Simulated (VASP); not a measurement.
# Si24W11 (a cell with a defect) in VASP: a series of runs

The runs below take Si24W11 (a cell with a defect) through single point, with PBE.

Everything below comes from runs of VASP 6.6.1. Logs are shortened: lines on timing, memory, paths and dates and some standing lists are left out, and cuts for length are marked.

## Step 1: The cell of the first run

The cell holds a defect, 35 atoms: a = 9.097 Å, b = 9.097 Å, c = 13.646 Å, α = 138.42°, β = 138.42°, γ = 60.26°.

## Step 2: Single point, PBE

File INCAR:

```
SYSTEM = Si24W11
PREC = Accurate ; ENCUT = 400
EDIFF = 1E-6 ; ISMEAR = 1
SIGMA = 0.1 ; LREAL = Auto
LASPH = .True. ; NELM = 120
ALGO = Normal ; ISIF = 2
LWAVE = .False. ; LCHARG = .False.
GGA = PE ; NBANDS = 148
GGA_COMPAT = .False.
```

File KPOINTS:

```
Automatic mesh
0
Gamma
  1 1 1
  0 0 0
```

File POSCAR:

```
Si24W11
1.0
   -3.2292007300      3.2292007300      7.8679106400
    3.2292007300     -3.2292007300      7.8679106400
    4.8438010900      4.8438010900    -11.8018659700
Si W
24 11
Direct
    0.1630502991      0.1798541477     -0.0015019196
    0.3203719354      0.3376618176      0.0011766586
    0.1636714567      0.1627311312      0.3285135930
    0.3311705697      0.3326923085      0.3339350584
    0.1678310329      0.1692974949      0.6657660874
    0.3377509499      0.3368062889      0.6711736175
    0.1604054165      0.6663817049     -0.0073485677
    0.3301568839      0.8340151560     -0.0006349352
    0.1593784694      0.6569102534      0.3125691935
    0.3326654621      0.8298144888      0.3336780289
    0.1668049128      0.6686026131      0.6657266556
    0.3331895192      0.8351615660      0.6686256186
    0.6664755388      0.1703524626      0.0003447706
    0.8340478253      0.3401458869      0.0070328032
    0.6653277668      0.1672726335      0.3310526114
    0.8318626776      0.3336971454      0.3339708774
    0.6708380056      0.1679592329      0.6661948829
    0.8433835673      0.3409281192      0.6868383813
    0.6654184571      0.6768409431     -0.0008135140
    0.8236698148      0.8350621075      0.0005020850
    0.6613215695      0.6648445775      0.3280606430
    0.8313049789      0.8353819940      0.3349001063
    0.6651114506      0.6691876915      0.6647956719
    0.8356066121      0.8391568715      0.6716112903
   -0.0012138243     -0.0050155391     -0.0019557987
   -0.0021586630     -0.0040778686      0.3278614193
   -0.0026844668      0.0037974778      0.6667479609
   -0.4954158538      0.5026470632     -0.3281622161
    0.0021952018      0.5044278394      0.3388564001
   -0.0039348175      0.4982767623      0.6608500103
    0.4980077104      0.0024387960     -0.0001629918
    0.4951308713     -0.0060313776      0.3288265704
    0.5065406526      0.0053339654      0.6708504209
    0.5055069599      0.5017029226      0.0016631567
    0.4966734263      0.5031754996      0.3329437915
```

Potentials or basis: VASP PAW PBE potentials, release 64 (Si, W_sv).

Started as:

```console
cat potpaw_PBE.64/Si/POTCAR potpaw_PBE.64/W_sv/POTCAR > POTCAR
mpirun -np 1 vasp_gam > vasp.out
```

OUTCAR:

```text
SYSTEM = Si24W11
   PREC = Accurate
   ENCUT = 400
   EDIFF = 1E-6
   ISMEAR = 1
   LREAL = Auto
   LASPH = .True.
   NELM = 120
   ISIF = 2
   GGA = PE

 ion  position               nearest neighbor table
   1  0.163  0.180  0.998-   2 2.45  27 2.58  35 2.60  31 2.64  24 2.64  14 2.65   4 2.71   8 2.74
                            25 2.74   9 3.07
   2  0.320  0.338  0.001-   1 2.45  35 2.58  27 2.60  21 2.64  31 2.64   7 2.65   5 2.71  13 2.74
                            34 2.74  18 3.07
   3  0.164  0.163  0.329-   4 2.59  25 2.60  26 2.61  32 2.62  20 2.64  29 2.64  16 2.65  10 2.66
                             6 2.69  28 2.69
   4  0.331  0.333  0.334-   3 2.59  29 2.63  32 2.65  25 2.65  28 2.65  23 2.65  35 2.66  15 2.66
                             9 2.69   1 2.71
   5  0.168  0.169  0.666-   6 2.59  30 2.63  33 2.65  34 2.65  26 2.65  22 2.65  27 2.66  12 2.66
                            18 2.69   2 2.71
   6  0.338  0.337  0.671-   5 2.59  34 2.60  28 2.61  33 2.62  19 2.64  30 2.64  11 2.65  17 2.66
                             3 2.69  26 2.69
   7  0.160  0.666  0.993-  18 2.55  25 2.56   8 2.58  32 2.62  30 2.62   2 2.65  34 2.67  20 2.71
                            10 2.72
   8  0.330  0.834  0.999-   7 2.58  25 2.61  32 2.62  34 2.64  15 2.64  31 2.64  30 2.65  19 2.65
                            11 2.65   1 2.74
   9  0.159  0.657  0.313-  10 2.48  14 2.54  35 2.55  26 2.59   4 2.69  22 2.73  33 2.75  29 2.75
[... 39 lines left out ...]
  29  0.002  0.504  0.339-  11 2.57  12 2.61  14 2.62  16 2.63   4 2.63  21 2.63  22 2.64   3 2.64
                            13 2.65   9 2.75  27 3.22  34 3.23  28 3.24  25 3.28
  30  0.996  0.498  0.661-  16 2.57  15 2.61   7 2.62  11 2.63   5 2.63  24 2.63  23 2.64   6 2.64
                             8 2.65  18 2.75  35 3.22  25 3.23  26 3.24  34 3.28
  31  0.498  0.002  1.000-  19 2.57  20 2.57  15 2.61  12 2.61  11 2.63  16 2.63   8 2.64   1 2.64
                            13 2.64   2 2.64  28 3.22  26 3.22  27 3.23  35 3.23
  32  0.495  0.994  0.329-  21 2.60   3 2.62   7 2.62  17 2.62  22 2.62   8 2.62  10 2.63   4 2.65
                            15 2.68  18 2.75  25 3.21  34 3.21  27 3.23  28 3.27
  33  0.507  0.005  0.671-  24 2.60   6 2.62  10 2.62  14 2.62  23 2.62  13 2.62  17 2.63   5 2.65
                            12 2.68   9 2.75  34 3.21  25 3.21  35 3.23  26 3.27
  34  0.506  0.502  0.002-  14 2.56   6 2.60  22 2.61  21 2.61  13 2.61   8 2.64   5 2.65  19 2.67
                             7 2.67   2 2.74  33 3.21  32 3.21  29 3.23  30 3.28
  35  0.497  0.503  0.333-   9 2.55  10 2.58   2 2.58   1 2.60  23 2.61  21 2.63  16 2.64  15 2.64
                             4 2.66  24 2.67  30 3.22  33 3.23  31 3.23

  Warning from LATTYP: Got some problem with cell dimensions!
  Tried to take original basis but could not verify dimensions!
  LATTYP: Found a base centered monoclinic cell.
 ALAT       =    15.7358212800
 B/A-ratio  =     0.5804310289
 C/A-ratio  =     0.5020023408
 COS(beta)  =    -0.4980056447

  Lattice vectors:

 A1 = (   3.2292007300,  -3.2292007300,  -7.8679106400)
 A2 = (  -3.2292007300,   3.2292007300,  -7.8679106400)
 A3 = (   4.8438010900,   4.8438010900,   3.9339553100)

Analysis of symmetry for initial positions (statically):
=====================================================================
 Subroutine PRICEL returns:
 Original cell was already a primitive cell.

 Routine SETGRP: Setting up the symmetry group for a
 base centered monoclinic supercell.

 Subroutine GETGRP returns: Found  1 space group operations
 (whereof  1 operations were pure point group operations)
 out of a pool of  4 trial point group operations.

The static configuration has the point symmetry C_1 .

Analysis of symmetry for dynamics (positions and initial velocities):
=====================================================================
 Subroutine PRICEL returns:
 Original cell was already a primitive cell.

 Routine SETGRP: Setting up the symmetry group for a
 base centered monoclinic supercell.

 Subroutine GETGRP returns: Found  1 space group operations
 (whereof  1 operations were pure point group operations)
 out of a pool of  4 trial point group operations.

The dynamic configuration has the point symmetry C_1 .

 Subroutine INISYM returns: Found  1 space group operations
 (whereof  1 operations are pure point group operations),
 and found     1 'primitive' translations

----------------------------------------------------------------------------------------

                                     Primitive cell

  volume of cell :     492.2670
[... 82 lines left out ...]
                35          35

----------------------------------------------------------------------------------------

 KPOINTS: Automatic mesh

Automatic generation of k-mesh.
 Grid dimensions read from file:
 generate k-points for:    1    1    1

 Generating k-lattice:

  Cartesian coordinates                     Fractional coordinates (reciprocal lattice)
     0.000000000  0.154837077  0.063549273     1.000000000 -0.000000000  0.000000000
     0.154837077  0.000000000  0.063549273    -0.000000000  1.000000000  0.000000000
     0.103224718  0.103224718  0.000000000     0.000000000  0.000000000  1.000000000

  Length of vectors
     0.167370936  0.167370936  0.145981796

  Shift w.r.t. Gamma in fractional coordinates (k-lattice)
     0.000000000  0.000000000  0.000000000

 Subroutine IBZKPT returns following result:
 ===========================================

 Found      1 irreducible k-points:

 Following reciprocal coordinates:
            Coordinates               Weight
  0.000000  0.000000  0.000000      1.000000
   k-points           NKPTS =      1   k-points in BZ     NKDIM =      1   number of bands    NBANDS=    148
   number of dos      NEDOS =    301   number of ions     NIONS =     35
   total plane-waves  NPLWV = 324000
   dimension x,y,z NGX =    60 NGY =   60 NGZ =   90
   dimension x,y,z NGXF=   120 NGYF=  120 NGZF=  180
   ions per type =              24  11
   NGX,Y,Z   is equivalent  to a cutoff of  10.96, 10.96, 10.96 a.u.
   NGXF,Y,Z  is equivalent  to a cutoff of  21.93, 21.93, 21.93 a.u.
 SYSTEM =  Si24W11
   PREC   = accura    normal or accurate (medium, high low for compatibility)
   ISTART =      0    job   : 0-new  1-cont  2-samecut
   ICHARG =      2    charge: 1-file 2-atom 10-const
   ISPIN  =      1    spin polarized calculation?
   LNONCOLLINEAR =      F non collinear calculations
   LSORBIT =      F    spin-orbit coupling
   LASPH  =      T    aspherical Exc in radial PAW
   ENCUT  =  400.0 eV  29.40 Ry    5.42 a.u.  14.84 14.84 22.25*2*pi/ulx,y,z
   NELM   =    120;   NELMIN=  2; NELMDL= -5     # of ELM steps
   EDIFF  = 0.1E-05   stopping-criterion for ELM
   LREAL  =      T    real-space projection
   EDIFFG = 0.1E-04   stopping-criterion for IOM
   NSW    =      0    number of steps for IOM
   IBRION =     -1    ionic relax: 0-MD 1-quasi-New 2-CG
   NFREE  =      0    steps in history (QN), initial steepest desc. (CG)
   ISIF   =      2    stress and relaxation
   ISYM   =      2    0-nonsym 1-usesym 2-fastsym
   POTIM  = 0.5000    time-step for ionic-motion
   TEBEG  =    0.0;   TEEND  =   0.0 temperature during run
   PSTRESS=    0.0 pullay stress
   NELECT =     250.0000    total number of electrons
   NUPDOWN=      -1.0000    fix difference up-down
   EMIN   =  10.00;   EMAX   =-10.00  energy-range for DOS
   EFERMI =   0.00;   METHOD = LEGACY
   ISMEAR =     1;   SIGMA  =   0.10  broadening in eV -4-tet -1-fermi 0-gaus
   EFERMI_NEDOS =   21; number of points for ismear=-14 and -15
   IALGO  =     38    algorithm
   IMIX   =      4    mixing-type and parameters
     AMIX     =   0.40;   BMIX     =  1.00
     AMIX_MAG =   1.60;   BMIX_MAG =  1.00
  volume/ion in A,a.u.               =      14.06        94.91
  Fermi-wavevector in a.u.,A,eV,Ry     =   1.306135  2.468236 23.211368  1.705987
  Thomas-Fermi vector in A             =   2.436957
   LORBIT       =      0    0 simple, 1 ext, 2 COOP (PROOUT), +10 PAW based schemes
   GGA     = PE    functional components
   LHFCALC =     F    Hartree Fock is set to
   AEXX    =    0.0000 exact exchange contribution
   IVDW    =     0    specifies the selected vdW correction
   LEPSILON=     F    determine dielectric tensor
   LRPA    =     F    only Hartree local field effects (RPA)
 non-spin polarized calculation
 Methfessel and Paxton  Order N= 1 SIGMA  =   0.10
  energy-cutoff  :      400.00
  volume of cell :      492.27
 maximum number of plane-waves:      4483
 NGX is ok and might be reduce to    60

 number of electron     250.0000009 magnetization

 Free energy of the ion-electron system (eV)
  ---------------------------------------------------
  ext. energy  EPLUGINS =         0.00000000
  ---------------------------------------------------
  free energy    TOTEN  =      -283.68906894 eV

  energy without entropy =     -283.70936206  energy(sigma->0) =     -283.69583331

 E-fermi :  11.2559     XC(G=0): -12.2244

 val. band max:       11.1569764655   @ k =   0.0000   0.0000   0.0000
 cond. band min:      11.3547529419   @ k =   0.0000   0.0000   0.0000
 fundamental gap:      0.1977764764
 Fermi energy:        11.2558703453

 k-point     1 :       0.0000    0.0000    0.0000
  band No.  band energies     occupation
      1     -62.5629      2.00000
      2     -62.5628      2.00000
      3     -62.5587      2.00000
      4     -62.5583      2.00000
      5     -62.5217      2.00000
      6     -62.5214      2.00000
[... 129 lines left out ...]
    136      13.5027      0.00000
    137      13.5064      0.00000
 [bands above 137 left out]

------------------------ aborting loop because EDIFF is reached ----------------------------------------

  FORCE on cell =-STRESS in cart. coord.  units (eV):
  Direction    XX          YY          ZZ          XY          YZ          ZX
  --------------------------------------------------------------------------------------
  -------------------------------------------------------------------------------------
  Total       -1.1897181     -1.1853289      2.5273945     20.0441317     -3.6114221     -3.6123258
  in kB       -3.8721652     -3.8578799      8.2258893     65.2374649    -11.7540649    -11.7570060
  external PRESSURE =       0.1652814 kB  Pullay stress =       0.0000000 kB

 VOLUME and BASIS-vectors are now :
 -----------------------------------------------------------------------------
  energy-cutoff  :      400.00
  volume of cell :      492.27
      direct lattice vectors                 reciprocal lattice vectors
    -3.229200730  3.229200730  7.867910640     0.000000000  0.154837077  0.063549273
     3.229200730 -3.229200730  7.867910640     0.154837077  0.000000000  0.063549273
     4.843801090  4.843801090-11.801865970     0.103224718  0.103224718  0.000000000

 POSITION                                       TOTAL-FORCE (eV/Angst)
 -----------------------------------------------------------------------------------
      4.89079      4.78226     -9.08620         0.001483     -0.000571      0.000788
      0.06153     -0.05013      5.16346        -0.001015      0.000357     -0.001312
      1.58822      1.59429     -1.30897        -0.000372     -0.000251     -0.000937
      1.62243      1.61260      1.28216        -0.000168      0.000553      0.000733
      3.22957      3.22010     -5.20478        -0.000765     -0.000104     -0.001821
      3.24798      3.25408     -2.61374        -0.000100      0.001102      0.001159
[... 27 lines left out ...]
     -0.00423      0.02034      7.90501        -0.000341     -0.001175      0.001755
      1.63371      1.59172      3.93736        -0.000485     -0.005971      0.002297
 -----------------------------------------------------------------------------------
    total drift:                                0.004384     -0.001824      0.003593

  FREE ENERGIE OF THE ION-ELECTRON SYSTEM (eV)
  ---------------------------------------------------
  free  energy   TOTEN  =      -283.6890689396 eV

  energy  without entropy=     -283.7093620618  energy(sigma->0) =     -283.69583331
```

Run time: 3.6 min. Hardware: 1 thread of Intel Xeon 8481C, shared host; peak memory 0.63 GiB.

Results:

```
Free energy   : -283.6891 eV
Pressure      : 0.0 GPa
Largest force : 0.009 eV/Å
```

Forces in eV/Å, atoms in the order of the input:
```
Si   0.001 -0.001  0.001
Si  -0.001  0.000 -0.001
Si   0.000  0.000 -0.001
Si   0.000  0.001  0.001
Si  -0.001  0.000 -0.002
Si   0.000  0.001  0.001
Si  -0.002  0.001 -0.002
Si  -0.001  0.000 -0.003
Si   0.001 -0.003 -0.002
Si   0.000 -0.001  0.001
Si  -0.002 -0.001 -0.001
Si  -0.001  0.000  0.001
Si   0.000  0.000  0.003
Si  -0.002  0.002 -0.001
Si   0.000  0.000 -0.002
Si   0.000  0.002  0.002
Si  -0.001 -0.002  0.000
Si   0.004  0.001  0.000
Si   0.000  0.001 -0.004
Si  -0.001  0.000  0.003
Si   0.000  0.000 -0.001
Si   0.000  0.001  0.002
Si   0.000  0.000 -0.002
Si   0.000  0.001  0.002
W    0.001 -0.002 -0.001
W   -0.004  0.005  0.000
W    0.006  0.000  0.002
W   -0.006  0.006  0.000
W   -0.001 -0.001 -0.003
W    0.000  0.001  0.005
W    0.002 -0.001  0.002
W    0.004  0.001 -0.003
W    0.004 -0.003  0.002
W    0.000 -0.001  0.002
W    0.000 -0.006  0.002
```

Caveat: the k points lie up to 0.92 Å⁻¹ apart, too coarse for converged energies, forces and pressures; spin-orbit coupling is left out, which moves the levels of the heavy elements.

## Step 3: Single point, PBE

File INCAR:

```
PREC = Accurate ; ENCUT = 400
EDIFF = 1E-6 ; ISMEAR = 1
SIGMA = 0.1 ; LREAL = Auto
LASPH = T ; NELM = 120
ALGO = Normal ; ISIF = 2
LWAVE = F ; LCHARG = F
GGA = PE ; NBANDS = 148
GGA_COMPAT = F
```

File KPOINTS:

```
regular mesh
0
Gamma
  1 1 1
```

File POSCAR:

```
Si24W11
1.0
   -3.2292007300      3.2292007300      7.8679106400
    3.2292007300     -3.2292007300      7.8679106400
    4.8438010900      4.8438010900    -11.8018659700
Si W
24 11
Direct
    0.1651030663      0.1669444351     -0.0022658807
    0.3315146168      0.3334831428      0.0006439352
    0.1657161712      0.1723504988      0.3327618581
    0.3388481206      0.3450672367      0.3536359363
    0.1681637617      0.1680531907      0.6669663563
    0.3378731516      0.3356469425      0.6736583268
    0.1605249447      0.6652527034     -0.0048538462
    0.3304839133      0.8327581719      0.0005695157
    0.1671145473      0.6693956959      0.3324069402
    0.3346271498      0.8393467137      0.3378311493
    0.1777707530      0.6645475153      0.6651541452
    0.3353310009      0.8221058133      0.6678249982
    0.6626617509      0.1628774446     -0.0053046539
    0.8331679690      0.3328940810      0.0015447140
    0.6669864765      0.1667021450      0.3314316267
    0.8369939018      0.3372191009      0.3382819370
    0.6746506922      0.1669726136      0.6658318070
    0.8329073290      0.3252272750      0.6671521332
    0.6547699755      0.6609925049     -0.0207160574
    0.8275492463      0.8341794690      0.0002377210
    0.6664037652      0.6683711475      0.3323471493
    0.8329299527      0.8347738358      0.3352398509
    0.6642198134      0.6619914136      0.6593159909
    0.8318210378      0.8317094338      0.6660154680
   -0.0082127366     -0.0032842947     -0.0045096886
    0.0031544148      0.0080842234      0.3374783295
    0.0002804957     -0.0003919959      0.6664948311
   -0.0062953957      0.4994523554     -0.0054883828
    0.0016180590      0.4989113437      0.3334078295
   -0.0071898117      0.5003788756      0.6646883457
    0.5009682939     -0.0017350693     -0.0004274241
    0.5004271853      0.0061777721      0.3384715768
    0.4994999555      0.0070601552      0.6682923732
    0.5022335103      0.5037676505      0.0054918031
    0.4961118081      0.4976482693      0.3274926851
```

Potentials or basis: VASP PAW PBE potentials, release 64 (Si, W_sv).

Started as:

```console
cat potpaw_PBE.64/Si/POTCAR potpaw_PBE.64/W_sv/POTCAR > POTCAR
mpirun -np 1 vasp_gam > vasp.out
```

Run time: 3.2 min. Hardware: 1 thread of Intel Xeon 8481C, shared host; peak memory 0.63 GiB.

Results (log left out):

```
Free energy   : -283.6890 eV
Pressure      : 0.0 GPa
Largest force : 0.006 eV/Å
```

Forces on the atoms (eV/Å):
```
Si   0.000 -0.002 -0.001
Si   0.000 -0.002  0.002
Si  -0.001  0.000 -0.001
Si   0.001  0.003  0.000
Si   0.001  0.000 -0.001
Si   0.002  0.001  0.002
Si   0.001  0.000 -0.001
Si   0.002  0.000  0.001
Si   0.000 -0.002 -0.001
Si   0.000 -0.001  0.001
Si   0.001  0.001  0.001
Si  -0.001 -0.001  0.000
Si   0.001  0.000 -0.001
Si   0.000  0.000  0.002
Si   0.000  0.000 -0.002
Si   0.000 -0.001  0.001
Si   0.002 -0.001 -0.001
Si   0.000 -0.002  0.001
Si  -0.002  0.000  0.000
Si   0.000  0.001  0.001
Si   0.001 -0.001 -0.002
Si   0.001  0.000  0.001
Si  -0.001 -0.002 -0.002
Si   0.000 -0.001  0.002
W   -0.001  0.001 -0.003
W    0.000  0.003  0.003
W   -0.002  0.000 -0.001
W    0.002 -0.004 -0.001
W   -0.001  0.005  0.000
W   -0.002  0.003 -0.004
W   -0.006  0.002 -0.001
W    0.003 -0.003  0.000
W   -0.001  0.001  0.005
W   -0.002 -0.001 -0.002
W    0.001  0.002  0.002
```

Stress tensor (GPa, compression positive):
```
-0.38  6.52 -1.18
 6.52 -0.38 -1.18
-1.18 -1.18  0.82
```

Levels at points of the mesh, in eV from the Fermi level:
```csv
k point,band 122,band 123,band 124,band 125,band 126,band 127,band 128,band 129
"(0.00, 0.00, 0.00)",-0.65,-0.49,-0.36,-0.10,0.10,0.33,1.04,1.17
```

Caveat: the k points lie up to 0.92 Å⁻¹ apart, too coarse for converged energies, forces and pressures; spin-orbit coupling is left out, which moves the levels of the heavy elements.
